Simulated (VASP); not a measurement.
# AlNi (Pm-3m) in VASP: notebook

AlNi is run at these levels: PBE; tasks: single point, relaxation of cell and atoms.

All numbers are computed with VASP 6.6.1; they aren't measurements. Logs are shortened: lines on timing, memory, paths and dates and some standing lists are left out, and cuts for length are marked.

### Step 1. The cell of the first run

Symmetry: Pm-3m, No. 221, cubic system. Conventional cell: a = 2.910 Å, b = 2.910 Å, c = 2.910 Å, α = 90.00°, β = 90.00°, γ = 90.00°. Al (site symmetry m-3m) has 8 Ni at 2.52 Å and 6 Al at 2.91 Å within 3.3 Å. Within 3.3 Å of Ni (site symmetry m-3m) lie 8 Al at 2.52 Å and 6 Ni at 2.91 Å.

### Step 2. Single point, PBE, collinear spin, ferromagnetic start

File INCAR:

```
SYSTEM = AlNi
PREC = Accurate
ENCUT = 520
EDIFF = 1E-6
ISMEAR = 0
SIGMA = 0.1
LREAL = .False.
LASPH = .True.
NELM = 150
ALGO = Normal
ISIF = 2
LWAVE = .False.
LCHARG = .False.
ISPIN = 2
MAGMOM = 0 2
LORBIT = 11
LMAXMIX = 4
GGA = PE
NBANDS = 18
```

File KPOINTS:

```
Automatic mesh
0
Gamma
  6 6 6
  0 0 0
```

File POSCAR:

```
AlNi
1.0
    2.9102086728      0.0000000000      0.0000000000
    0.0000000000      2.9102086728      0.0000000000
    0.0000000000      0.0000000000      2.9102086728
Al Ni
1 1
Direct
    0.0000000000      0.0000000000      0.0000000000
    0.5000000000      0.5000000000      0.5000000000
```

Potentials or basis: VASP PAW PBE potentials, release 64 (Al, Ni).

Launch:

```sh
cat potpaw_PBE.64/Al/POTCAR potpaw_PBE.64/Ni/POTCAR > POTCAR
mpirun -np 1 vasp_std > vasp.out
```

OUTCAR:

```text
SYSTEM = AlNi
   PREC = Accurate
   ENCUT = 520
   EDIFF = 1E-6
   ISMEAR = 0
   LREAL = .False.
   LASPH = .True.
   NELM = 150
   ISIF = 2
   ISPIN = 2
   LORBIT = 11
   GGA = PE

 ion  position               nearest neighbor table
   1  0.000  0.000  0.000-   2 2.52   2 2.52   2 2.52   2 2.52   2 2.52   2 2.52   2 2.52   2 2.52

   2  0.500  0.500  0.500-   1 2.52   1 2.52   1 2.52   1 2.52   1 2.52   1 2.52   1 2.52   1 2.52

  LATTYP: Found a simple cubic cell.
 ALAT       =     2.9102086728

  Lattice vectors:

 A1 = (   2.9102086728,   0.0000000000,   0.0000000000)
 A2 = (   0.0000000000,   2.9102086728,   0.0000000000)
 A3 = (   0.0000000000,   0.0000000000,   2.9102086728)

Analysis of symmetry for initial positions (statically):
=====================================================================
 Subroutine PRICEL returns:
 Original cell was already a primitive cell.

 Routine SETGRP: Setting up the symmetry group for a
 simple cubic supercell.

 Subroutine GETGRP returns: Found 48 space group operations
 (whereof 48 operations were pure point group operations)
 out of a pool of 48 trial point group operations.

The static configuration has the point symmetry O_h .

Analysis of symmetry for dynamics (positions and initial velocities):
=====================================================================
 Subroutine PRICEL returns:
 Original cell was already a primitive cell.

 Routine SETGRP: Setting up the symmetry group for a
 simple cubic supercell.

 Subroutine GETGRP returns: Found 48 space group operations
 (whereof 48 operations were pure point group operations)
 out of a pool of 48 trial point group operations.

The dynamic configuration has the point symmetry O_h .

Analysis of structural, dynamic, and magnetic symmetry:
=====================================================================
 Subroutine PRICEL returns:
 Original cell was already a primitive cell.

 Routine SETGRP: Setting up the symmetry group for a
 simple cubic supercell.

 Subroutine GETGRP returns: Found 48 space group operations
 (whereof 48 operations were pure point group operations)
 out of a pool of 48 trial point group operations.

The overall configuration has the point symmetry O_h .

 Subroutine INISYM returns: Found 48 space group operations
 (whereof 48 operations are pure point group operations),
 and found     1 'primitive' translations

----------------------------------------------------------------------------------------

                                     Primitive cell

  volume of cell :      24.6475

  direct lattice vectors                    reciprocal lattice vectors
     2.910208673  0.000000000  0.000000000     0.343617971  0.000000000  0.000000000
     0.000000000  2.910208673  0.000000000     0.000000000  0.343617971  0.000000000
     0.000000000  0.000000000  2.910208673     0.000000000  0.000000000  0.343617971

  length of vectors
     2.910208673  2.910208673  2.910208673     0.343617971  0.343617971  0.343617971

  position of ions in fractional coordinates (direct lattice)
     0.000000000  0.000000000  0.000000000
     0.500000000  0.500000000  0.500000000

  ion indices of the primitive-cell ions
   primitive index   ion index
                 1           1
                 2           2

----------------------------------------------------------------------------------------

 KPOINTS: Automatic mesh

Automatic generation of k-mesh.
 Grid dimensions read from file:
 generate k-points for:    6    6    6

 Generating k-lattice:

  Cartesian coordinates                     Fractional coordinates (reciprocal lattice)
     0.057269662  0.000000000  0.000000000     0.166666667  0.000000000  0.000000000
     0.000000000  0.057269662  0.000000000     0.000000000  0.166666667  0.000000000
     0.000000000  0.000000000  0.057269662     0.000000000  0.000000000  0.166666667

  Length of vectors
     0.057269662  0.057269662  0.057269662

  Shift w.r.t. Gamma in fractional coordinates (k-lattice)
     0.000000000  0.000000000  0.000000000

 Subroutine IBZKPT returns following result:
 ===========================================

 Found     20 irreducible k-points:

 Following reciprocal coordinates:
            Coordinates               Weight
  0.000000  0.000000  0.000000      1.000000
  0.166667  0.000000  0.000000      6.000000
  0.333333  0.000000  0.000000      6.000000
  0.500000  0.000000  0.000000      3.000000
  0.166667  0.166667  0.000000     12.000000
  0.333333  0.166667  0.000000     24.000000
[... 12 lines left out ...]
  0.500000  0.500000  0.333333      6.000000
  0.500000  0.500000  0.500000      1.000000
   k-points           NKPTS =     20   k-points in BZ     NKDIM =     20   number of bands    NBANDS=     18
   number of dos      NEDOS =    301   number of ions     NIONS =      2
   total plane-waves  NPLWV =  13824
   dimension x,y,z NGX =    24 NGY =   24 NGZ =   24
   dimension x,y,z NGXF=    48 NGYF=   48 NGZF=   48
   ions per type =               1   1
   NGX,Y,Z   is equivalent  to a cutoff of  13.71, 13.71, 13.71 a.u.
   NGXF,Y,Z  is equivalent  to a cutoff of  27.42, 27.42, 27.42 a.u.
 SYSTEM =  AlNi
   PREC   = accura    normal or accurate (medium, high low for compatibility)
   ISTART =      0    job   : 0-new  1-cont  2-samecut
   ICHARG =      2    charge: 1-file 2-atom 10-const
   ISPIN  =      2    spin polarized calculation?
   LNONCOLLINEAR =      F non collinear calculations
   LSORBIT =      F    spin-orbit coupling
   LASPH  =      T    aspherical Exc in radial PAW
   ENCUT  =  520.0 eV  38.22 Ry    6.18 a.u.   5.41  5.41  5.41*2*pi/ulx,y,z
   NELM   =    150;   NELMIN=  2; NELMDL= -5     # of ELM steps
   EDIFF  = 0.1E-05   stopping-criterion for ELM
   LREAL  =      F    real-space projection
   EDIFFG = 0.1E-04   stopping-criterion for IOM
   NSW    =      0    number of steps for IOM
   IBRION =     -1    ionic relax: 0-MD 1-quasi-New 2-CG
   NFREE  =      0    steps in history (QN), initial steepest desc. (CG)
   ISIF   =      2    stress and relaxation
   ISYM   =      2    0-nonsym 1-usesym 2-fastsym
   POTIM  = 0.5000    time-step for ionic-motion
   TEBEG  =    0.0;   TEEND  =   0.0 temperature during run
   PSTRESS=    0.0 pullay stress
   NELECT =      13.0000    total number of electrons
   NUPDOWN=      -1.0000    fix difference up-down
   EMIN   =  10.00;   EMAX   =-10.00  energy-range for DOS
   EFERMI =   0.00;   METHOD = LEGACY
   ISMEAR =     0;   SIGMA  =   0.10  broadening in eV -4-tet -1-fermi 0-gaus
   EFERMI_NEDOS =   21; number of points for ismear=-14 and -15
   IALGO  =     38    algorithm
   IMIX   =      4    mixing-type and parameters
     AMIX     =   0.40;   BMIX     =  1.00
     AMIX_MAG =   1.60;   BMIX_MAG =  1.00
  volume/ion in A,a.u.               =      12.32        83.16
  Fermi-wavevector in a.u.,A,eV,Ry     =   1.322712  2.499562 23.804289  1.749566
  Thomas-Fermi vector in A             =   2.452373
   LORBIT       =     11    0 simple, 1 ext, 2 COOP (PROOUT), +10 PAW based schemes
   GGA     = PE    functional components
   LHFCALC =     F    Hartree Fock is set to
   AEXX    =    0.0000 exact exchange contribution
   IVDW    =     0    specifies the selected vdW correction
   LEPSILON=     F    determine dielectric tensor
   LRPA    =     F    only Hartree local field effects (RPA)
 spin polarized calculation
 Gauss-broadening in eV      SIGMA  =   0.10
  energy-cutoff  :      520.00
  volume of cell :       24.65
 maximum number of plane-waves:       691
 NGX is ok and might be reduce to    24
   NGX = 11   NGY = 11   NGZ = 11

 number of electron      13.0000008 magnetization       0.1262741

 number of electron      13.0000007 magnetization      -0.0008019

 Free energy of the ion-electron system (eV)
  ---------------------------------------------------
  ext. energy  EPLUGINS =         0.00000000
  ---------------------------------------------------
  free energy    TOTEN  =       -10.51043375 eV

  energy without entropy =      -10.50297093  energy(sigma->0) =      -10.50670234

 E-fermi :   9.6576     XC(G=0): -11.9045

 val. band max:        9.6416166431   @ k =   0.3333   0.1667   0.0000
 cond. band min:       9.9340223339   @ k =   0.3333   0.1667   0.1667
 fundamental gap:      0.2924056908
 Fermi energy:         9.6575870626

 spin component 1

 k-point     1 :       0.0000    0.0000    0.0000
  band No.  band energies     occupation
      1      -1.2867      1.00000
      2       6.5290      1.00000
      3       6.5290      1.00000
      4       8.1286      1.00000
      5       8.1286      1.00000
      6       8.1286      1.00000
[... 10 lines left out ...]
     17      32.6659      0.00000
     18      32.6659      0.00000
[... 379 lines left out ...]
 k-point    20 :       0.5000    0.5000    0.5000
  band No.  band energies     occupation
      1       5.6725      1.00000
      2       5.6725      1.00000
      3       5.6725      1.00000
      4       8.6596      1.00000
      5       8.6596      1.00000
      6      11.6602      0.00000
[... 10 lines left out ...]
     17      40.3969      0.00000
     18      40.3969      0.00000
 Fermi energy:         9.6575870626

 spin component 2

 k-point     1 :       0.0000    0.0000    0.0000
  band No.  band energies     occupation
      1      -1.2863      1.00000
      2       6.5290      1.00000
      3       6.5290      1.00000
      4       8.1283      1.00000
      5       8.1283      1.00000
      6       8.1283      1.00000
[... 10 lines left out ...]
     17      32.6665      0.00000
     18      32.6665      0.00000
[... 379 lines left out ...]
 k-point    20 :       0.5000    0.5000    0.5000
  band No.  band energies     occupation
      1       5.6725      1.00000
      2       5.6725      1.00000
      3       5.6725      1.00000
      4       8.6594      1.00000
      5       8.6594      1.00000
      6      11.6607      0.00000
[... 10 lines left out ...]
     17      40.3973      0.00000
     18      40.3973      0.00000

------------------------ aborting loop because EDIFF is reached ----------------------------------------

  FORCE on cell =-STRESS in cart. coord.  units (eV):
  Direction    XX          YY          ZZ          XY          YZ          ZX
  --------------------------------------------------------------------------------------
  -------------------------------------------------------------------------------------
  Total       -0.3550151     -0.3550151     -0.3550151      0.0000000      0.0000000     -0.0000000
  in kB      -23.0772988    -23.0772988    -23.0772988      0.0000000      0.0000000     -0.0000000
  external PRESSURE =     -23.0772988 kB  Pullay stress =       0.0000000 kB

 VOLUME and BASIS-vectors are now :
 -----------------------------------------------------------------------------
  energy-cutoff  :      520.00
  volume of cell :       24.65
      direct lattice vectors                 reciprocal lattice vectors
     2.910208673  0.000000000  0.000000000     0.343617971  0.000000000  0.000000000
     0.000000000  2.910208673  0.000000000     0.000000000  0.343617971  0.000000000
     0.000000000  0.000000000  2.910208673     0.000000000  0.000000000  0.343617971

 POSITION                                       TOTAL-FORCE (eV/Angst)
 -----------------------------------------------------------------------------------
      0.00000      0.00000      0.00000         0.000000      0.000000      0.000000
      1.45510      1.45510      1.45510         0.000000      0.000000      0.000000
 -----------------------------------------------------------------------------------
    total drift:                                0.000000      0.000000     -0.000000

  FREE ENERGIE OF THE ION-ELECTRON SYSTEM (eV)
  ---------------------------------------------------
  free  energy   TOTEN  =       -10.5104337472 eV

  energy  without entropy=      -10.5029709261  energy(sigma->0) =      -10.50670234

 total charge

# of ion       s       p       d       tot
------------------------------------------
    1        0.382   0.401   0.000   0.783
    2        0.464   0.491   8.456   9.411
--------------------------------------------------
tot          0.846   0.892   8.456  10.194

 magnetization (x)

# of ion       s       p       d       tot
------------------------------------------
    1        0.000   0.000   0.000   0.000
    2       -0.000   0.000  -0.000  -0.000
--------------------------------------------------
tot          0.000   0.000  -0.000  -0.000
```

It took 11 s on 1 thread of Intel Xeon 6975P-C, shared host; peak memory 0.15 GiB.

What came out:

* Free energy: -10.5104 eV
* Pressure: -2.3 GPa
* Net moment: 0.00 μB per cell
* Valence electrons inside the program's atomic spheres: Al 0.78; Ni 9.41

Levels at points of the mesh, in eV from the Fermi level:
Spin up:
| k point | band 4 | band 5 | band 6 | band 7 | band 8 | band 9 | band 10 | band 11 |
| --- | --- | --- | --- | --- | --- | --- | --- | --- |
| (0.00, 0.00, 0.00) | -1.53 | -1.53 | -1.53 | 5.35 | 5.35 | 5.35 | 8.00 | 8.00 |
| (0.50, 0.00, 0.00) | -2.20 | -2.20 | -1.45 | -0.68 | 8.22 | 9.85 | 9.85 | 10.56 |
| (0.50, 0.50, 0.00) | -2.83 | -2.03 | -2.03 | -1.03 | 1.39 | 2.29 | 11.92 | 14.87 |
| (0.50, 0.50, 0.50) | -1.00 | -1.00 | 2.00 | 2.00 | 2.00 | 3.41 | 4.28 | 4.28 |
Spin down:
```
           k point  band 4  band 5  band 6  band 7  band 8  band 9  band 10  band 11
(0.00, 0.00, 0.00)   -1.53   -1.53   -1.53    5.35    5.35    5.35     8.00     8.00
(0.50, 0.00, 0.00)   -2.20   -2.20   -1.45   -0.68    8.22    9.85     9.85    10.56
(0.50, 0.50, 0.00)   -2.83   -2.03   -2.03   -1.03    1.39    2.29    11.92    14.87
(0.50, 0.50, 0.50)   -1.00   -1.00    2.00    2.00    2.00    3.41     4.28     4.28
```

Caveat: the starting moments collapsed, and a magnetic state may lie lower.

### Step 3. Single point, PBE

This run uses another cell than the first one, of 12.11 Å³/atom, 0.982 times its volume.

File INCAR:

```
SYSTEM = AlNi
PREC = Accurate ; ENCUT = 520
EDIFF = 1E-6 ; ISMEAR = 0
SIGMA = 0.1 ; LREAL = .FALSE.
LASPH = .TRUE. ; NELM = 80
ALGO = Normal ; ISIF = 2
LWAVE = .FALSE. ; LCHARG = .FALSE.
GGA = PE ; NBANDS = 14
```

File KPOINTS:

```
Automatic mesh
0
G
  14 14 14
  0 0 0
```

File POSCAR:

```
AlNi
1.0
    2.8930469426      0.0000000000      0.0000000000
    0.0000000000      2.8930469426      0.0000000000
    0.0000000000      0.0000000000      2.8930469426
Al Ni
1 1
Direct
    0.0000000000      0.0000000000      0.0000000000
    0.5000000000      0.5000000000      0.5000000000
```

Potentials or basis: VASP PAW PBE potentials, release 64 (Al, Ni).

Launch:

```sh
cat potpaw_PBE.64/Al/POTCAR potpaw_PBE.64/Ni/POTCAR > POTCAR
mpirun -np 1 vasp_std > vasp.out
```

Run time: 16 s. Hardware: 1 thread of Intel Xeon 6975P-C, shared host; peak memory 0.17 GiB.

It converged, with:

```
Free energy : -10.5396 eV
Pressure    : 0.0 GPa
```

Levels at points of the mesh, in eV from the Fermi level:
```tsv
k point	band 3	band 4	band 5	band 6	band 7	band 8	band 9	band 10	band 11	band 12
(0.00, 0.00, 0.00)	-3.14	-1.49	-1.49	-1.49	5.48	5.48	5.48	8.11	8.11	13.55
(0.50, 0.00, 0.00)	-2.67	-2.18	-2.18	-1.40	-0.61	8.29	9.99	9.99	10.79	10.79
(0.50, 0.50, 0.00)	-2.82	-2.82	-2.01	-2.01	-0.97	1.49	2.44	12.17	15.06	15.06
(0.50, 0.50, 0.50)	-4.00	-0.94	-0.94	2.05	2.05	2.05	3.61	4.42	4.42	4.42
```

Spin polarisation is off, so any magnetic state and its effect on volume and gap are missing.

### Step 4. Relaxation of cell and atoms, PBE

File INCAR:

```
  PREC = Accurate
  ENCUT = 600
  EDIFF = 1E-6
  ISMEAR = 0
  SIGMA = 0.1
  LREAL = F
  LASPH = T
  NELM = 60
  ALGO = Fast
  ISIF = 3
  LWAVE = F
  LCHARG = F
  GGA = PE
  IBRION = 2
  NSW = 80
  EDIFFG = -0.01
```

File KPOINTS:

```
Automatic mesh
0
Gamma
  14 14 14
```

File POSCAR:

```
AlNi
1.0
    2.9102086728      0.0000000000      0.0000000000
    0.0000000000      2.9102086728      0.0000000000
    0.0000000000      0.0000000000      2.9102086728
Al Ni
1 1
Direct
    0.0000000000      0.0000000000      0.0000000000
    0.5000000000      0.5000000000      0.5000000000
```

Launch:

```sh
cat potpaw_PBE.64/Al/POTCAR potpaw_PBE.64/Ni/POTCAR > POTCAR
mpirun -np 1 vasp_std > vasp.out
```

It took 33 s on 1 thread of Intel Xeon 6975P-C, shared host; peak memory 0.18 GiB.

Results (log left out):

```
Free energy                            : -10.5395 eV
Relaxed volume                         : 12.11 Å³/atom
Relaxed cell                           : a = 2.893 Å, b = 2.893 Å, c = 2.893 Å, α = 90.00°, β = 90.00°, γ = 90.00°
Space group after relaxing (to 0.05 Å) : Pm-3m (No. 221)
Energy gained by relaxing              : 1.9 meV/atom
Ionic steps                            : 3
Pressure after relaxing                : 0.0 GPa
```

The path:
| step | energy change (eV) | largest force (eV/Å) | pressure (GPa) | volume (Å³) |
| --- | --- | --- | --- | --- |
| 1 | 0.0000 | 0.0000 | -2.85 | 24.65 |
| 2 | -0.0013 | 0.0000 | 2.43 | 23.87 |
| 3 | -0.0037 | 0.0000 | -0.01 | 24.22 |

Final structure:
```
Al Ni
1.0
     2.89314    0.00000    0.00000
     0.00000    2.89314    0.00000
     0.00000    0.00000    2.89314
Al Ni
1 1
Direct
  0.00000 0.00000 0.00000
  0.50000 0.50000 0.50000
```

Levels at points of the mesh, in eV from the Fermi level:
```tsv
k point	band 5	band 6	band 7	band 8	band 9	band 10
(0.00, 0.00, 0.00)	-1.48	-1.48	5.48	5.48	5.48	8.11
(0.50, 0.00, 0.00)	-2.18	-1.40	-0.61	8.29	9.99	9.99
(0.50, 0.50, 0.00)	-2.01	-2.01	-0.97	1.49	2.44	12.16
(0.50, 0.50, 0.50)	-0.94	2.05	2.05	2.05	3.61	4.42
```

Spin polarisation is off, so any magnetic state and its effect on volume and gap are missing.
